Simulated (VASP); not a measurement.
# VN2 (I4/mcm) in VASP: further runs

The runs below take VN2 through single point, with PBEsol.

Everything below comes from runs of VASP 6.6.1. Logs are shortened: lines on timing, memory, paths and dates and some standing lists are left out, and cuts for length are marked.

## Step 1: The cell of the first run

The structure is tetragonal, space group I4/mcm (No. 140). The conventional cell has a = 4.048 Å, b = 4.048 Å, c = 4.665 Å, α = 90.00°, β = 90.00°, γ = 90.00°. Within 2.7 Å of V (site symmetry 422) lie 8 N at 2.00 Å and 2 V at 2.33 Å. N (site symmetry m2m) has 1 N at 1.31 Å within 1.8 Å.

## Step 2: Single point, PBEsol (strain -0.050 along x and y, -0.050 along z)

File INCAR:

```
  PREC = Accurate
  ENCUT = 520
  EDIFF = 1E-6
  ISMEAR = 0
  SIGMA = 0.15
  LREAL = False
  LASPH = True
  NELM = 80
  ALGO = Normal
  ISIF = 2
  LWAVE = False
  LCHARG = True
  GGA = PS
  LELF = True
  LVHAR = True
  NBANDS = 32
```

File KPOINTS:

```
regular mesh
0
Gamma
  16 16 16
```

File POSCAR:

```
VN2
1.0
   -2.0238064750      2.0238064750      2.3325173884
    2.0238064750     -2.0238064750      2.3325173884
    2.0238064750      2.0238064750     -2.3325173884
V N
2 4
Direct
    0.2500000000      0.2500000000      0.0000000000
    0.7500000000      0.7500000000      0.0000000000
    0.1142608421      0.6142608421      0.7285216842
    0.6142608421      0.8857391579      0.5000000000
    0.8857391579      0.3857391579      0.2714783159
    0.3857391579      0.1142608421      0.5000000000
```

Potentials or basis: VASP PAW PBE potentials, release 64 (V_sv, N).

The run is started by

```
$ cat potpaw_PBE.64/V_sv/POTCAR potpaw_PBE.64/N/POTCAR > POTCAR
$ mpirun -np 1 vasp_std > vasp.out
```

OUTCAR:

```text
PREC = Accurate
   ENCUT = 520
   EDIFF = 1E-6
   ISMEAR = 0
   LREAL = False
   LASPH = True
   NELM = 80
   ISIF = 2
   GGA = PS

 ion  position               nearest neighbor table
   1  0.250  0.250  0.000-   5 2.00   3 2.00   6 2.00   6 2.00   4 2.00   4 2.00   3 2.00   5 2.00
                             2 2.33   2 2.33   2 2.86   2 2.86   2 2.86   2 2.86
   2  0.750  0.750  0.000-   5 2.00   3 2.00   4 2.00   4 2.00   6 2.00   6 2.00   3 2.00   5 2.00
                             1 2.33   1 2.33   1 2.86   1 2.86   1 2.86   1 2.86
   3  0.114  0.614  0.729-   5 1.31   1 2.00   2 2.00   2 2.00   1 2.00
   4  0.614  0.886  0.500-   6 1.31   2 2.00   1 2.00   2 2.00   1 2.00
   5  0.886  0.386  0.271-   3 1.31   2 2.00   1 2.00   2 2.00   1 2.00
   6  0.386  0.114  0.500-   4 1.31   1 2.00   2 2.00   1 2.00   2 2.00

  LATTYP: Found a body centered tetragonal cell.
 ALAT       =     4.0476129500
 C/A-ratio  =     1.1525397399

  Lattice vectors:

 A1 = (  -2.0238064750,   2.0238064750,   2.3325173884)
 A2 = (   2.0238064750,  -2.0238064750,   2.3325173884)
 A3 = (   2.0238064750,   2.0238064750,  -2.3325173884)

Analysis of symmetry for initial positions (statically):
=====================================================================
 Subroutine PRICEL returns:
 Original cell was already a primitive cell.

 Routine SETGRP: Setting up the symmetry group for a
 body centered tetragonal supercell.

 Subroutine GETGRP returns: Found 16 space group operations
 (whereof  8 operations were pure point group operations)
 out of a pool of 16 trial point group operations.

The static configuration has the point symmetry C_4h.
 The point group associated with its full space group is D_4h.

Analysis of symmetry for dynamics (positions and initial velocities):
=====================================================================
 Subroutine PRICEL returns:
 Original cell was already a primitive cell.

 Routine SETGRP: Setting up the symmetry group for a
 body centered tetragonal supercell.

 Subroutine GETGRP returns: Found 16 space group operations
 (whereof  8 operations were pure point group operations)
 out of a pool of 16 trial point group operations.

The dynamic configuration has the point symmetry C_4h.
 The point group associated with its full space group is D_4h.

 Subroutine INISYM returns: Found 16 space group operations
 (whereof  8 operations are pure point group operations),
 and found     1 'primitive' translations

----------------------------------------------------------------------------------------

                                     Primitive cell

  volume of cell :      38.2140

  direct lattice vectors                    reciprocal lattice vectors
    -2.023806475  2.023806475  2.332517388     0.000000000  0.247059196  0.214360674
     2.023806475 -2.023806475  2.332517388     0.247059196  0.000000000  0.214360674
     2.023806475  2.023806475 -2.332517388     0.247059196  0.247059196  0.000000000

  length of vectors
     3.692183996  3.692183996  3.692183996     0.327091340  0.327091340  0.349394465

  position of ions in fractional coordinates (direct lattice)
     0.250000000  0.250000000  0.000000000
     0.750000000  0.750000000  0.000000000
     0.114260842  0.614260842  0.728521684
     0.614260842  0.885739158  0.500000000
     0.885739158  0.385739158  0.271478316
     0.385739158  0.114260842  0.500000000

  ion indices of the primitive-cell ions
   primitive index   ion index
                 1           1
                 2           2
                 3           3
                 4           4
                 5           5
                 6           6

----------------------------------------------------------------------------------------

 KPOINTS: regular mesh

Automatic generation of k-mesh.
 Grid dimensions read from file:
 generate k-points for:   16   16   16

 Generating k-lattice:

  Cartesian coordinates                     Fractional coordinates (reciprocal lattice)
     0.000000000  0.015441200  0.013397542     0.062500000 -0.000000000  0.000000000
     0.015441200  0.000000000  0.013397542    -0.000000000  0.062500000  0.000000000
     0.015441200  0.015441200  0.000000000     0.000000000  0.000000000  0.062500000

  Length of vectors
     0.020443209  0.020443209  0.021837154

  Shift w.r.t. Gamma in fractional coordinates (k-lattice)
     0.000000000  0.000000000  0.000000000

 Subroutine IBZKPT returns following result:
 ===========================================

 Found    349 irreducible k-points:

 Following reciprocal coordinates:
            Coordinates               Weight
  0.000000  0.000000  0.000000      1.000000
  0.062500 -0.000000  0.000000      8.000000
  0.125000 -0.000000  0.000000      8.000000
  0.187500  0.000000  0.000000      8.000000
  0.250000 -0.000000  0.000000      8.000000
  0.312500  0.000000  0.000000      8.000000
[... 16 lines left out ...]
 -0.125000  0.062500 -0.000000     16.000000
 -0.062500  0.062500  0.000000      4.000000
 [... further k-points ...]
   k-points           NKPTS =    349   k-points in BZ     NKDIM =    349   number of bands    NBANDS=     32
   number of dos      NEDOS =    301   number of ions     NIONS =      6
   total plane-waves  NPLWV =  21952
   dimension x,y,z NGX =    28 NGY =   28 NGZ =   28
   dimension x,y,z NGXF=    56 NGYF=   56 NGZF=   56
   ions per type =               2   4
   NGX,Y,Z   is equivalent  to a cutoff of  12.61, 12.61, 12.61 a.u.
   NGXF,Y,Z  is equivalent  to a cutoff of  25.21, 25.21, 25.21 a.u.
 SYSTEM =  unknown system
   PREC   = accura    normal or accurate (medium, high low for compatibility)
   ISTART =      0    job   : 0-new  1-cont  2-samecut
   ICHARG =      2    charge: 1-file 2-atom 10-const
   ISPIN  =      1    spin polarized calculation?
   LNONCOLLINEAR =      F non collinear calculations
   LSORBIT =      F    spin-orbit coupling
   LASPH  =      T    aspherical Exc in radial PAW
   ENCUT  =  520.0 eV  38.22 Ry    6.18 a.u.   6.87  6.87  6.87*2*pi/ulx,y,z
   NELM   =     80;   NELMIN=  2; NELMDL= -5     # of ELM steps
   EDIFF  = 0.1E-05   stopping-criterion for ELM
   LREAL  =      F    real-space projection
   EDIFFG = 0.1E-04   stopping-criterion for IOM
   NSW    =      0    number of steps for IOM
   IBRION =     -1    ionic relax: 0-MD 1-quasi-New 2-CG
   NFREE  =      0    steps in history (QN), initial steepest desc. (CG)
   ISIF   =      2    stress and relaxation
   ISYM   =      2    0-nonsym 1-usesym 2-fastsym
   POTIM  = 0.5000    time-step for ionic-motion
   TEBEG  =    0.0;   TEEND  =   0.0 temperature during run
   PSTRESS=    0.0 pullay stress
   NELECT =      46.0000    total number of electrons
   NUPDOWN=      -1.0000    fix difference up-down
   EMIN   =  10.00;   EMAX   =-10.00  energy-range for DOS
   EFERMI =   0.00;   METHOD = LEGACY
   ISMEAR =     0;   SIGMA  =   0.15  broadening in eV -4-tet -1-fermi 0-gaus
   EFERMI_NEDOS =   21; number of points for ismear=-14 and -15
   IALGO  =     38    algorithm
   IMIX   =      4    mixing-type and parameters
     AMIX     =   0.40;   BMIX     =  1.00
     AMIX_MAG =   1.60;   BMIX_MAG =  1.00
  volume/ion in A,a.u.               =       6.37        42.98
  Fermi-wavevector in a.u.,A,eV,Ry     =   1.741485  3.290930 41.263358  3.032771
  Thomas-Fermi vector in A             =   2.813933
   LORBIT       =      0    0 simple, 1 ext, 2 COOP (PROOUT), +10 PAW based schemes
   GGA     = PS    functional components
   LHFCALC =     F    Hartree Fock is set to
   AEXX    =    0.0000 exact exchange contribution
   IVDW    =     0    specifies the selected vdW correction
   LEPSILON=     F    determine dielectric tensor
   LRPA    =     F    only Hartree local field effects (RPA)
 non-spin polarized calculation
 Gauss-broadening in eV      SIGMA  =   0.15
  energy-cutoff  :      520.00
  volume of cell :       38.21
 maximum number of plane-waves:      1050
   NGX = 13   NGY = 13   NGZ = 13

 number of electron      46.0000012 magnetization

 Free energy of the ion-electron system (eV)
  ---------------------------------------------------
  ext. energy  EPLUGINS =         0.00000000
  ---------------------------------------------------
  free energy    TOTEN  =       -55.59511020 eV

  energy without entropy =      -55.57733911  energy(sigma->0) =      -55.58622465

 E-fermi :  14.6335     XC(G=0): -15.0001

 val. band max:       14.6282434288   @ k =  -0.4375   0.5000   0.3125
 cond. band min:      14.6348012274   @ k =   0.4375   0.0625   0.0625
 fundamental gap:      0.0065577986
 Fermi energy:        14.6334962166

 k-point     1 :       0.0000    0.0000    0.0000
  band No.  band energies     occupation
      1     -50.8373      2.00000
      2     -50.4853      2.00000
      3     -25.4265      2.00000
      4     -24.8138      2.00000
      5     -24.8138      2.00000
      6     -24.7927      2.00000
[... 24 lines left out ...]
     31      17.7513      0.00000
     32      20.2819      0.00000

 k-point     2 :       0.0625   -0.0000    0.0000
  band No.  band energies     occupation
      1     -50.8339      2.00000
      2     -50.4886      2.00000
      3     -25.4135      2.00000
      4     -24.8149      2.00000
      5     -24.8144      2.00000
      6     -24.7950      2.00000
[... 24 lines left out ...]
     31      17.8468      0.00000
     32      20.2015      0.00000

 k-point     3 :       0.1250   -0.0000    0.0000
  band No.  band energies     occupation
      1     -50.8237      2.00000
      2     -50.4985      2.00000
      3     -25.3750      2.00000
      4     -24.8181      2.00000
      5     -24.8163      2.00000
      6     -24.8013      2.00000
[... 24 lines left out ...]
     31      18.0654      0.00000
     32      19.9669      0.00000

 k-point     4 :       0.1875    0.0000    0.0000
  band No.  band energies     occupation
      1     -50.8073      2.00000
      2     -50.5145      2.00000
      3     -25.3119      2.00000
      4     -24.8229      2.00000
      5     -24.8190      2.00000
      6     -24.8106      2.00000
[... 654 lines left out ...]
     31      18.2788      0.00000
     32      19.6692      0.00000

 k-point    23 :      -0.1250    0.0625   -0.0000
  band No.  band energies     occupation
      1     -50.8311      2.00000
      2     -50.4909      2.00000
      3     -25.4196      2.00000
      4     -24.8274      2.00000
      5     -24.8186      2.00000
      6     -24.7933      2.00000
[... 24 lines left out ...]
     31      18.0457      0.00000
     32      19.9870      0.00000

 k-point    24 :      -0.0625    0.0625    0.0000
  band No.  band energies     occupation
      1     -50.8359      2.00000
      2     -50.4864      2.00000
      3     -25.4295      2.00000
      4     -24.8157      2.00000
      5     -24.8096      2.00000
      6     -24.8029      2.00000
[... 24 lines left out ...]
     31      17.8637      0.00000
     32      20.1699      0.00000

 [... further k-points ...]
[... 5 lines left out ...]
  --------------------------------------------------------------------------------------
  -------------------------------------------------------------------------------------
  Total       19.6546584     19.6546584     17.1338358      0.0000000     -0.0000000      0.0000000
  in kB      824.0493849    824.0493849    718.3603264      0.0000000     -0.0000000      0.0000000
  external PRESSURE =     788.8196987 kB  Pullay stress =       0.0000000 kB

 VOLUME and BASIS-vectors are now :
 -----------------------------------------------------------------------------
  energy-cutoff  :      520.00
  volume of cell :       38.21
      direct lattice vectors                 reciprocal lattice vectors
    -2.023806475  2.023806475  2.332517388     0.000000000  0.247059196  0.214360674
     2.023806475 -2.023806475  2.332517388     0.247059196  0.000000000  0.214360674
     2.023806475  2.023806475 -2.332517388     0.247059196  0.247059196  0.000000000

 POSITION                                       TOTAL-FORCE (eV/Angst)
 -----------------------------------------------------------------------------------
      0.00000      0.00000      1.16626        -0.000000      0.000000      0.000000
      0.00000      0.00000      3.49878        -0.000000      0.000000      0.000000
      2.48629      0.46248      0.00000         1.067830      1.067830     -0.000000
      1.56132      0.46248      2.33252        -1.067830      1.067830     -0.000000
     -0.46248      1.56132      2.33252        -1.067830     -1.067830      0.000000
      0.46248      1.56132      0.00000         1.067830     -1.067830      0.000000
 -----------------------------------------------------------------------------------
    total drift:                               -0.000000     -0.000000      0.000000

  FREE ENERGIE OF THE ION-ELECTRON SYSTEM (eV)
  ---------------------------------------------------
  free  energy   TOTEN  =       -55.5951102001 eV

  energy  without entropy=      -55.5773391064  energy(sigma->0) =      -55.58622465
```

Run time: 4.2 min. Hardware: 1 thread of Intel Xeon 6975P-C, shared host; peak memory 0.42 GiB.

What came out:

```
Free energy            : -55.5951 eV
Pressure               : 78.9 GPa
Largest force          : 1.510 eV/Å
Band gap on the k mesh : zero (band 23 reaches 14.86 eV, above the bottom of band 24 at 14.40 eV)
```

Forces on the atoms (eV/Å):
```
V    0.000  0.000  0.000
V    0.000  0.000  0.000
N    1.068  1.068  0.000
N   -1.068  1.068  0.000
N   -1.068 -1.068  0.000
N    1.068 -1.068  0.000
```

Caveat: the cell differs from its parent crystal (strain -0.050 along x and y, -0.050 along z); the PAW data sets were made with another functional, which shifts forces and pressure a little; the run has no spin polarisation.

## Step 3: Single point, PBEsol (strain -0.050 along x and y, -0.025 along z)

File INCAR:

```
SYSTEM = VN2
PREC = Accurate ; ENCUT = 520
EDIFF = 1E-6 ; ISMEAR = 0
SIGMA = 0.15 ; LREAL = .FALSE.
LASPH = .TRUE. ; NELM = 60
ALGO = Normal ; ISIF = 2
LWAVE = .FALSE. ; LCHARG = .FALSE.
GGA = PS ; NBANDS = 32
```

File KPOINTS:

```
Automatic mesh
0
G
  16 16 16
  0 0 0
```

Edit POSCAR of step 2 so:

```diff
@@ -2,5 +2,5 @@
 1.0
-   -2.0238064750      2.0238064750      2.3325173884
-    2.0238064750     -2.0238064750      2.3325173884
-    2.0238064750      2.0238064750     -2.3325173884
+   -2.0238064750      2.0238064750      2.3938994250
+    2.0238064750     -2.0238064750      2.3938994250
+    2.0238064750      2.0238064750     -2.3938994250
 V N
```

Potentials or basis: VASP PAW PBE potentials, release 64 (V_sv, N).

The run is started by

```
$ cat potpaw_PBE.64/V_sv/POTCAR potpaw_PBE.64/N/POTCAR > POTCAR
$ mpirun -np 1 vasp_std > vasp.out
```

It took 4.5 min on 1 thread of Intel Xeon 6975P-C, shared host; peak memory 0.43 GiB.

It converged, with:

* Free energy: -55.9689 eV
* Pressure: 63.5 GPa
* Largest force: 1.473 eV/Å
* Band gap on the k mesh: zero (band 23 reaches 14.49 eV, above the bottom of band 24 at 13.97 eV)

Forces on the atoms (eV/Å):
```
V    0.000  0.000  0.000
V    0.000  0.000  0.000
N    1.042  1.042  0.000
N   -1.042  1.042  0.000
N   -1.042 -1.042  0.000
N    1.042 -1.042  0.000
```

Stress tensor (GPa, compression positive):
```
71.57  0.00  0.00
 0.00 71.57  0.00
 0.00  0.00 47.42
```

Levels at points of the mesh, in eV from the Fermi level:
```csv
k point,band 20,band 21,band 22,band 23,band 24,band 25,band 26,band 27
"(0.00, 0.00, 0.00)",-3.67,-3.05,-3.05,-3.04,0.99,0.99,1.05,1.67
"(0.50, 0.00, 0.00)",-3.98,-3.94,-3.94,0.21,0.21,1.01,1.01,1.25
"(0.50, 0.50, 0.00)",-5.90,-3.45,-3.23,-1.45,0.28,0.87,1.47,2.37
"(0.50, 0.50, 0.50)",-2.81,-2.81,-0.63,-0.16,-0.08,0.07,0.10,2.31
```

Caveat: the cell differs from its parent crystal (strain -0.050 along x and y, -0.025 along z); the PAW data sets were made with another functional, which shifts forces and pressure a little; the run has no spin polarisation.

(Continued in part 2 of 2.)
